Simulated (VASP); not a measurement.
# Ag (Fm-3m) in VASP: a series of runs

The runs below take Ag through relaxation of cell and atoms, single point, with LDA.

Everything below comes from runs of VASP 6.6.1. Logs are shortened: lines on timing, memory, paths and dates and some standing lists are left out, and cuts for length are marked.

## 1. The cell of the first run

The structure is cubic, space group Fm-3m (No. 225). The conventional cell has a = 4.009 Å, b = 4.009 Å, c = 4.009 Å, α = 90.00°, β = 90.00°, γ = 90.00°. Ag (site symmetry m-3m) has 12 Ag at 2.83 Å within 3.7 Å.

## 2. Relaxation of cell and atoms, LDA

INCAR reads:

```
PREC = Accurate
ENCUT = 500
EDIFF = 1E-7
ISMEAR = 0
SIGMA = 0.1
LREAL = F
LASPH = T
NELM = 120
ALGO = Normal
ISIF = 3
LWAVE = F
LCHARG = F
GGA = CA
IBRION = 2
NSW = 100
EDIFFG = -0.002
GGA_COMPAT = F
NELMIN = 4
```

KPOINTS reads:

```
regular mesh
0
Gamma
  16 16 16
```

POSCAR reads:

```
Ag
1.0
    0.0000000000      2.0045748295      2.0045748295
    2.0045748295      0.0000000000      2.0045748295
    2.0045748295      2.0045748295      0.0000000000
Ag
1
Direct
    0.0000000000      0.0000000000      0.0000000000
```

Potentials or basis: VASP PAW LDA potentials, release 64 (Ag).

On the command line:

```bash
cat potpaw_LDA.64/Ag/POTCAR > POTCAR
mpirun -np 1 vasp_std > vasp.out
```

OUTCAR:

```text
PREC = Accurate
   ENCUT = 500
   EDIFF = 1E-7
   ISMEAR = 0
   LREAL = F
   LASPH = T
   NELM = 120
   ISIF = 3
   GGA = CA
   IBRION = 2
   NSW = 100
   EDIFFG = -0.002
   NELMIN = 4

 ion  position               nearest neighbor table
   1  0.000  0.000  0.000-

  LATTYP: Found a face centered cubic cell.
 ALAT       =     4.0091496590

  Lattice vectors:

 A1 = (   0.0000000000,   2.0045748295,   2.0045748295)
 A2 = (   2.0045748295,   0.0000000000,   2.0045748295)
 A3 = (   2.0045748295,   2.0045748295,   0.0000000000)

Analysis of symmetry for initial positions (statically):
=====================================================================
 Subroutine PRICEL returns:
 Original cell was already a primitive cell.

 Routine SETGRP: Setting up the symmetry group for a
 face centered cubic supercell.

 Subroutine GETGRP returns: Found 48 space group operations
 (whereof 48 operations were pure point group operations)
 out of a pool of 48 trial point group operations.

The static configuration has the point symmetry O_h .

Analysis of symmetry for dynamics (positions and initial velocities):
=====================================================================
 Subroutine PRICEL returns:
 Original cell was already a primitive cell.

 Routine SETGRP: Setting up the symmetry group for a
 face centered cubic supercell.

 Subroutine GETGRP returns: Found 48 space group operations
 (whereof 48 operations were pure point group operations)
 out of a pool of 48 trial point group operations.

The dynamic configuration has the point symmetry O_h .

 Subroutine INISYM returns: Found 48 space group operations
 (whereof 48 operations are pure point group operations),
 and found     1 'primitive' translations

----------------------------------------------------------------------------------------

                                     Primitive cell

  volume of cell :      16.1100

  direct lattice vectors                    reciprocal lattice vectors
     0.000000000  2.004574830  2.004574830    -0.249429451  0.249429451  0.249429451
     2.004574830  0.000000000  2.004574830     0.249429451 -0.249429451  0.249429451
     2.004574830  2.004574830  0.000000000     0.249429451  0.249429451 -0.249429451

  length of vectors
     2.834896911  2.834896911  2.834896911     0.432024483  0.432024483  0.432024483

  position of ions in fractional coordinates (direct lattice)
     0.000000000  0.000000000  0.000000000

  ion indices of the primitive-cell ions
   primitive index   ion index
                 1           1

----------------------------------------------------------------------------------------

 KPOINTS: regular mesh

Automatic generation of k-mesh.
 Grid dimensions read from file:
 generate k-points for:   16   16   16

 Generating k-lattice:

  Cartesian coordinates                     Fractional coordinates (reciprocal lattice)
    -0.015589341  0.015589341  0.015589341     0.062500000  0.000000000  0.000000000
     0.015589341 -0.015589341  0.015589341     0.000000000  0.062500000  0.000000000
     0.015589341  0.015589341 -0.015589341     0.000000000  0.000000000  0.062500000

  Length of vectors
     0.027001530  0.027001530  0.027001530

  Shift w.r.t. Gamma in fractional coordinates (k-lattice)
     0.000000000  0.000000000  0.000000000

 Subroutine IBZKPT returns following result:
 ===========================================

 Found    145 irreducible k-points:

 Following reciprocal coordinates:
            Coordinates               Weight
  0.000000  0.000000  0.000000      1.000000
  0.062500  0.000000  0.000000      8.000000
  0.125000  0.000000  0.000000      8.000000
  0.187500  0.000000  0.000000      8.000000
  0.250000  0.000000  0.000000      8.000000
  0.312500  0.000000  0.000000      8.000000
[... 16 lines left out ...]
 -0.125000  0.062500  0.000000     24.000000
 -0.062500  0.062500  0.000000     12.000000
 [... further k-points ...]
   k-points           NKPTS =    145   k-points in BZ     NKDIM =    145   number of bands    NBANDS=      9
   number of dos      NEDOS =    301   number of ions     NIONS =      1
   total plane-waves  NPLWV =  13824
   dimension x,y,z NGX =    24 NGY =   24 NGZ =   24
   dimension x,y,z NGXF=    48 NGYF=   48 NGZF=   48
   ions per type =               1
   NGX,Y,Z   is equivalent  to a cutoff of  14.07, 14.07, 14.07 a.u.
   NGXF,Y,Z  is equivalent  to a cutoff of  28.15, 28.15, 28.15 a.u.
 SYSTEM =  unknown system
   PREC   = accura    normal or accurate (medium, high low for compatibility)
   ISTART =      0    job   : 0-new  1-cont  2-samecut
   ICHARG =      2    charge: 1-file 2-atom 10-const
   ISPIN  =      1    spin polarized calculation?
   LNONCOLLINEAR =      F non collinear calculations
   LSORBIT =      F    spin-orbit coupling
   LASPH  =      T    aspherical Exc in radial PAW
   ENCUT  =  500.0 eV  36.75 Ry    6.06 a.u.   5.17  5.17  5.17*2*pi/ulx,y,z
   NELM   =    120;   NELMIN=  4; NELMDL= -5     # of ELM steps
   EDIFF  = 0.1E-06   stopping-criterion for ELM
   LREAL  =      F    real-space projection
   EDIFFG = -.2E-02   stopping-criterion for IOM
   NSW    =    100    number of steps for IOM
   IBRION =      2    ionic relax: 0-MD 1-quasi-New 2-CG
   NFREE  =      1    steps in history (QN), initial steepest desc. (CG)
   ISIF   =      3    stress and relaxation
   ISYM   =      2    0-nonsym 1-usesym 2-fastsym
   POTIM  = 0.5000    time-step for ionic-motion
   TEBEG  =    0.0;   TEEND  =   0.0 temperature during run
   PSTRESS=    0.0 pullay stress
   NELECT =      11.0000    total number of electrons
   NUPDOWN=      -1.0000    fix difference up-down
   EMIN   =  10.00;   EMAX   =-10.00  energy-range for DOS
   EFERMI =   0.00;   METHOD = LEGACY
   ISMEAR =     0;   SIGMA  =   0.10  broadening in eV -4-tet -1-fermi 0-gaus
   EFERMI_NEDOS =   21; number of points for ismear=-14 and -15
   IALGO  =     38    algorithm
   IMIX   =      4    mixing-type and parameters
     AMIX     =   0.40;   BMIX     =  1.00
     AMIX_MAG =   1.60;   BMIX_MAG =  1.00
  volume/ion in A,a.u.               =      16.11       108.72
  Fermi-wavevector in a.u.,A,eV,Ry     =   1.441585  2.724200 28.275165  2.078166
  Thomas-Fermi vector in A             =   2.560200
   LORBIT       =      0    0 simple, 1 ext, 2 COOP (PROOUT), +10 PAW based schemes
   GGA     = CA    functional components
   LHFCALC =     F    Hartree Fock is set to
   AEXX    =    0.0000 exact exchange contribution
   IVDW    =     0    specifies the selected vdW correction
   LEPSILON=     F    determine dielectric tensor
   LRPA    =     F    only Hartree local field effects (RPA)
 conjugate gradient relaxation of ions
 non-spin polarized calculation
 Gauss-broadening in eV      SIGMA  =   0.10
  energy-cutoff  :      500.00
  volume of cell :       16.11
 maximum number of plane-waves:       423
 NGX is ok and might be reduce to    24

--------------------------------------- Ionic step        1  -------------------------------------------

 number of electron      11.0000002 magnetization

 Free energy of the ion-electron system (eV)
  ---------------------------------------------------
  ext. energy  EPLUGINS =         0.00000000
  ---------------------------------------------------
  free energy    TOTEN  =        -3.78371515 eV

  energy without entropy =       -3.78208572  energy(sigma->0) =       -3.78290044

------------------------ aborting loop because EDIFF is reached ----------------------------------------

  FORCE on cell =-STRESS in cart. coord.  units (eV):
  Direction    XX          YY          ZZ          XY          YZ          ZX
  --------------------------------------------------------------------------------------
  -------------------------------------------------------------------------------------
  Total       -0.0629197     -0.0629197     -0.0629197     -0.0000000      0.0000000     -0.0000000
  in kB       -6.2574959     -6.2574959     -6.2574959     -0.0000000      0.0000000     -0.0000000
  external PRESSURE =      -6.2574959 kB  Pullay stress =       0.0000000 kB
[... 55 lines left out ...]
  energy  without entropy=       -3.7821113671  energy(sigma->0) =       -3.78291433

--------------------------------------- Ionic step        3  -------------------------------------------

 number of electron      11.0000002 magnetization

 Free energy of the ion-electron system (eV)
  ---------------------------------------------------
  ext. energy  EPLUGINS =         0.00000000
  ---------------------------------------------------
  free energy    TOTEN  =        -3.78385898 eV

  energy without entropy =       -3.78223997  energy(sigma->0) =       -3.78304947

 E-fermi :   8.9922     XC(G=0): -12.9468

 val. band max:        8.9643307617   @ k =   0.4375   0.3750   0.0000
 cond. band min:       9.0076694045   @ k =   0.5000   0.1875   0.0625
 fundamental gap:      0.0433386427
 Fermi energy:         8.9921859825

 k-point     1 :       0.0000    0.0000    0.0000
  band No.  band energies     occupation
      1       0.7481      2.00000
      2       4.0317      2.00000
      3       4.0317      2.00000
      4       4.0317      2.00000
      5       5.2062      2.00000
      6       5.2062      2.00000
      7      25.1719      0.00000
      8      29.0434      0.00000
      9      29.0434      0.00000
[... 265 lines left out ...]
 k-point    24 :      -0.0625    0.0625    0.0000
  band No.  band energies     occupation
      1       1.0857      2.00000
      2       3.9328      2.00000
      3       4.1214      2.00000
      4       4.1527      2.00000
      5       5.1148      2.00000
      6       5.2283      2.00000
      7      25.2615      0.00000
      8      27.0893      0.00000
      9      28.5049      0.00000

 [... further k-points ...]

------------------------ aborting loop because EDIFF is reached ----------------------------------------

  FORCE on cell =-STRESS in cart. coord.  units (eV):
  Direction    XX          YY          ZZ          XY          YZ          ZX
  --------------------------------------------------------------------------------------
  -------------------------------------------------------------------------------------
  Total        0.0003515      0.0003515      0.0003515      0.0000000      0.0000000      0.0000000
  in kB        0.0351142      0.0351142      0.0351142      0.0000000      0.0000000      0.0000000
  external PRESSURE =       0.0351142 kB  Pullay stress =       0.0000000 kB
[... 16 lines left out ...]
  FREE ENERGIE OF THE ION-ELECTRON SYSTEM (eV)
  ---------------------------------------------------
  free  energy   TOTEN  =        -3.7838589774 eV

  energy  without entropy=       -3.7822399701  energy(sigma->0) =       -3.78304947

 reached required accuracy - stopping structural energy minimisation
```

Run time: 18 s. Hardware: 1 thread of Intel Xeon 8481C, shared host; peak memory 0.14 GiB.

Results:

```yaml
Free_energy: -3.7839 eV
Relaxed_volume: 16.04 Å³/atom
Relaxed_cell: a = 2.831 Å, b = 2.831 Å, c = 2.831 Å, α = 60.00°, β = 60.00°, γ = 60.00°
Space_group_after_relaxing_to_0.1_Å: Fm-3m (No. 225)
Energy_gained_by_relaxing: 0.1 meV/atom
Ionic_steps: 3
Pressure_after_relaxing: 0.0 GPa
Band_gap_on_the_k_mesh: zero (an odd number of electrons rules out a gap without spin polarisation)
```

Step by step:
```tsv
step	energy change (eV)	largest force (eV/Å)	pressure (GPa)	volume (Å³)
1	0.0000	0.0000	-0.63	16.11
2	0.0000	0.0000	0.56	15.96
3	-0.0001	0.0000	0.00	16.04
```

Final structure:
```xyz
1
Lattice="0.0000 2.0016 2.0016 2.0016 0.0000 2.0016 2.0016 2.0016 0.0000" Properties=species:S:1:pos:R:3 pbc="T T T"
Ag    0.0000    0.0000    0.0000
```

Levels at points of the mesh, in eV from the Fermi level:
```
           k point  band 4  band 5  band 6  band 7  band 8  band 9
(0.00, 0.00, 0.00)   -4.96   -3.79   -3.79   16.18   20.05   20.05
(0.50, 0.00, 0.00)   -2.89   -2.89   -0.56    3.97   15.44   18.40
(0.50, 0.50, 0.00)   -2.66   -2.66    1.53    7.26   10.91   10.91
```

## 3. Single point, LDA

This run uses another cell than the first one, of 16.02 Å³/atom.

INCAR reads:

```
SYSTEM = Ag
PREC = Accurate ; ENCUT = 500
EDIFF = 1E-6 ; ISMEAR = 0
SIGMA = 0.1 ; LREAL = .False.
LASPH = .True. ; NELM = 120
ALGO = Normal ; ISIF = 2
LWAVE = .False. ; LCHARG = .False.
NBANDS = 12 ; GGA_COMPAT = .False.
```

KPOINTS reads:

```
regular mesh
0
Gamma
  16 16 16
  0 0 0
```

POSCAR reads:

```
Ag
1.0
    0.0000000000      2.0007705318      2.0007705318
    2.0007705318      0.0000000000      2.0007705318
    2.0007705318      2.0007705318      0.0000000000
Ag
1
Direct
    0.0000000000      0.0000000000      0.0000000000
```

Potentials or basis: VASP PAW LDA potentials, release 64 (Ag).

On the command line:

```bash
cat potpaw_LDA.64/Ag/POTCAR > POTCAR
mpirun -np 1 vasp_std > vasp.out
```

OUTCAR:

```text
SYSTEM = Ag
   PREC = Accurate
   ENCUT = 500
   EDIFF = 1E-6
   ISMEAR = 0
   LREAL = .False.
   LASPH = .True.
   NELM = 120
   ISIF = 2

 ion  position               nearest neighbor table
   1  0.000  0.000  0.000-

  LATTYP: Found a face centered cubic cell.
 ALAT       =     4.0015410636

  Lattice vectors:

 A1 = (   0.0000000000,   2.0007705318,   2.0007705318)
 A2 = (   2.0007705318,   0.0000000000,   2.0007705318)
 A3 = (   2.0007705318,   2.0007705318,   0.0000000000)

Analysis of symmetry for initial positions (statically):
=====================================================================
 Subroutine PRICEL returns:
 Original cell was already a primitive cell.

 Routine SETGRP: Setting up the symmetry group for a
 face centered cubic supercell.

 Subroutine GETGRP returns: Found 48 space group operations
 (whereof 48 operations were pure point group operations)
 out of a pool of 48 trial point group operations.

The static configuration has the point symmetry O_h .

Analysis of symmetry for dynamics (positions and initial velocities):
=====================================================================
[... 170 lines left out ...]
      5       5.2228      2.00000
      6       5.2228      2.00000
      7      25.1929      0.00000
      8      29.0719      0.00000
      9      29.0719      0.00000
     10      29.0719      0.00000
     11      34.2508      0.00000
     12      35.6742      0.00000
[... 331 lines left out ...]
 k-point    24 :      -0.0625    0.0625    0.0000
  band No.  band energies     occupation
      1       1.0952      2.00000
      2       3.9465      2.00000
      3       4.1355      2.00000
      4       4.1669      2.00000
      5       5.1312      2.00000
      6       5.2449      2.00000
      7      25.2843      0.00000
      8      27.1179      0.00000
      9      28.5349      0.00000
     10      29.7112      0.00000
     11      33.5065      0.00000
     12      35.4224      0.00000

 [... further k-points ...]

------------------------ aborting loop because EDIFF is reached ----------------------------------------

  FORCE on cell =-STRESS in cart. coord.  units (eV):
  Direction    XX          YY          ZZ          XY          YZ          ZX
  --------------------------------------------------------------------------------------
  -------------------------------------------------------------------------------------
  Total        0.0152002      0.0152002      0.0152002      0.0000000      0.0000000     -0.0000000
  in kB        1.5203290      1.5203290      1.5203290      0.0000000      0.0000000     -0.0000000
  external PRESSURE =       1.5203290 kB  Pullay stress =       0.0000000 kB

 VOLUME and BASIS-vectors are now :
 -----------------------------------------------------------------------------
  energy-cutoff  :      500.00
  volume of cell :       16.02
      direct lattice vectors                 reciprocal lattice vectors
     0.000000000  2.000770532  2.000770532    -0.249903721  0.249903721  0.249903721
     2.000770532  0.000000000  2.000770532     0.249903721 -0.249903721  0.249903721
     2.000770532  2.000770532  0.000000000     0.249903721  0.249903721 -0.249903721

 POSITION                                       TOTAL-FORCE (eV/Angst)
 -----------------------------------------------------------------------------------
      0.00000      0.00000      0.00000        -0.000000     -0.000000      0.000000
 -----------------------------------------------------------------------------------
    total drift:                               -0.000000     -0.000000     -0.000000

  FREE ENERGIE OF THE ION-ELECTRON SYSTEM (eV)
  ---------------------------------------------------
  free  energy   TOTEN  =        -3.7838217396 eV

  energy  without entropy=       -3.7822060588  energy(sigma->0) =       -3.78301390
```

OSZICAR:

```text
N       E                     dE             d eps       ncg     rms          rms(c)
DAV:   1     0.508482965724E+02    0.50848E+02   -0.53406E+03  3520   0.806E+02
DAV:   2    -0.330718489608E+01   -0.54155E+02   -0.51173E+02  4088   0.194E+02
DAV:   3    -0.411243564109E+01   -0.80525E+00   -0.80475E+00  4108   0.250E+01
DAV:   4    -0.411476296872E+01   -0.23273E-02   -0.23272E-02  4016   0.141E+00
DAV:   5    -0.411477971019E+01   -0.16741E-04   -0.16741E-04  4120   0.106E-01    0.649E+00
DAV:   6    -0.380249764684E+01    0.31228E+00   -0.11996E+00  3824   0.979E+00    0.395E+00
DAV:   7    -0.378891560189E+01    0.13582E-01   -0.12566E-02  3984   0.102E+00    0.215E+00
DAV:   8    -0.378380957513E+01    0.51060E-02   -0.98365E-04  3972   0.268E-01    0.101E-01
DAV:   9    -0.378382292576E+01   -0.13351E-04   -0.71759E-06  4036   0.214E-02    0.188E-02
DAV:  10    -0.378382176704E+01    0.11587E-05   -0.20434E-06  4000   0.112E-02    0.426E-03
DAV:  11    -0.378382173959E+01    0.27455E-07   -0.39639E-08  2128   0.155E-03
   1 F= -.37838217E+01 E0= -.37830139E+01  d E =-.161568E-02
```

stdout:

```text
POSCAR found type information on POSCAR Ag
 POSCAR found :  1 types and       1 ions
 scaLAPACK will be used
 LDA part: xc-table for (Slater(with rela. corr.)+CA(PZ))
 , standard interpolation
 POSCAR, INCAR and KPOINTS ok, starting setup
 FFT: planning ... GRIDC
 FFT: planning ... GRID_SOFT
 FFT: planning ... GRID
 WAVECAR not read
 entering main loop
```

Run time: 18 s. Hardware: 1 thread of Intel Xeon 8481C, shared host; peak memory 0.15 GiB.

What came out:

| Property | Result |
| --- | --- |
| Free energy | -3.7838 eV |
| Pressure | 0.2 GPa |
| Band gap on the k mesh | zero (an odd number of electrons rules out a gap without spin polarisation) |

The gap in the log of VASP goes by the Fermi energy; the results here count the filled bands.